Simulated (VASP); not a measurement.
**BeTeS4: relaxation of cell and atoms with PBE**

The system is BeTeS4.

```
Be Te S
1.0
     4.00738    0.00000    0.00000
    -2.00369    3.47049    0.00000
     0.00000    0.00000    8.56694
Be Te S
1 1 4
Cartesian
  0.0000 0.0000 4.2835
  0.0000 0.0000 0.0000
  0.0000 2.3137 6.3461
  0.0000 2.3137 2.2208
  2.0037 1.1568 6.3461
  2.0037 1.1568 2.2208
```

The cell was generated, and may not be a known phase.

| Item | Value |
| --- | --- |
| Program | VASP 6.6.1 |
| Task | relaxation of cell and atoms |
| Functional | PBE |
| Potentials or basis | VASP PAW PBE potentials, release 64 (Be, Te, S) |
| Cutoff | 600 eV |
| k mesh | 4 × 4 × 2 |
| Occupations | gaussian, width 0.15 eV |
| Spin | no spin polarisation |
| Dipole correction | no |
| Further INCAR settings | ALGO = Normal; EDIFF = 1e-07; IBRION = 2; EDIFFG = -0.08; NSW = 36; ISIF = 3 |

```yaml
Relaxed_volume: 17.58 Å³/atom
Relaxed_cell: a = 4.155 Å, b = 4.155 Å, c = 7.054 Å, α = 90.00°, β = 90.00°, γ = 120.00°
Space_group_after_relaxing_to_0.1_Å: P6/mmm (No. 191)
Energy_gained_by_relaxing: 232.1 meV/atom
Ionic_steps: 20
Pressure_after_relaxing: 0.6 GPa
Largest_force_after_relaxing: 0.025 eV/Å
Band_gap_on_the_k_mesh: zero (bands 16 and 17 overlap by 1.96 eV)
```

Forces on the atoms (eV/Å):
```
Be   0.000  0.000  0.000
Te   0.000  0.000  0.000
S    0.000  0.000  0.025
S    0.000  0.000 -0.025
S    0.000  0.000  0.025
S    0.000  0.000 -0.025
```

Step by step:
```tsv
step	energy change (eV)	largest force (eV/Å)	pressure (GPa)	volume (Å³)
1	0.0000	0.4151	1.40	119.15
2	-0.6409	0.3044	-2.78	121.80
3	-0.8247	0.2530	-4.56	123.05
4	-0.8389	0.0176	-7.22	124.75
5	-0.8775	0.1574	-5.58	123.77
6	-1.2498	0.1339	-1.74	110.65
7	-1.2528	0.1392	-1.34	109.69
8	-1.2530	0.1423	-1.19	109.31
9	-1.2772	0.1793	0.25	107.54
10	-1.2772	0.1827	0.34	107.44
11	-1.2861	0.1744	0.05	107.80
12	-1.3087	0.1990	-0.85	108.87
13	-1.3336	0.1784	-2.31	111.00
14	-1.3359	0.1738	-2.30	110.97
15	-1.3421	0.1578	-2.24	110.85
16	-1.3517	0.1181	-2.09	110.63
17	-1.3582	0.0224	-1.69	110.17
18	-1.3659	0.0179	-1.49	109.70
19	-1.3837	0.0039	-0.84	108.29
20	-1.3925	0.0248	0.64	105.48
```

Final structure:
```yaml
crystal:
  lattice:
    - [4.15535, 0.00000, 0.00000]
    - [-2.07767, 3.59864, 0.00000]
    - [0.00000, 0.00000, 7.05406]
  atoms:
    - { symbol: Be, position: [0.00000, 0.00000, 0.50000] }
    - { symbol: Te, position: [0.00000, 0.00000, 0.00000] }
    - { symbol: S, position: [0.33333, 0.66667, 0.70607] }
    - { symbol: S, position: [0.33333, 0.66667, 0.29393] }
    - { symbol: S, position: [0.66667, 0.33333, 0.70607] }
    - { symbol: S, position: [0.66667, 0.33333, 0.29393] }
```

Levels at points of the mesh, in eV from the Fermi level:
| k point | band 12 | band 13 | band 14 | band 15 | band 16 | band 17 | band 18 | band 19 | band 20 |
| --- | --- | --- | --- | --- | --- | --- | --- | --- | --- |
| (0.00, 0.00, 0.00) | -2.68 | -2.68 | -1.33 | -0.77 | -0.77 | -0.03 | 0.54 | 0.54 | 1.36 |
| (0.50, 0.00, 0.00) | -1.95 | -1.18 | -0.87 | -0.50 | 0.99 | 1.15 | 1.56 | 1.82 | 2.08 |
| (0.00, 0.00, 0.50) | -2.08 | -2.08 | -2.02 | -2.02 | -1.01 | -0.97 | 0.88 | 1.71 | 1.71 |
| (0.50, 0.00, 0.50) | -3.72 | -0.88 | -0.40 | 0.03 | 0.95 | 1.13 | 1.95 | 1.98 | 2.12 |

Wall time 5.7 min on 1 thread of Intel(R) Xeon(R) Processor (Emerald Rapids) (shared host), peak memory 0.28 GiB.

Caveat: the k points lie up to 0.45 Å⁻¹ apart in the final cell, too coarse for converged energies and pressures of a metal; a cell axis changed by over 15 % at a fixed basis, so the end point is rough; spin-orbit coupling is left out, which moves the levels of the heavy elements.
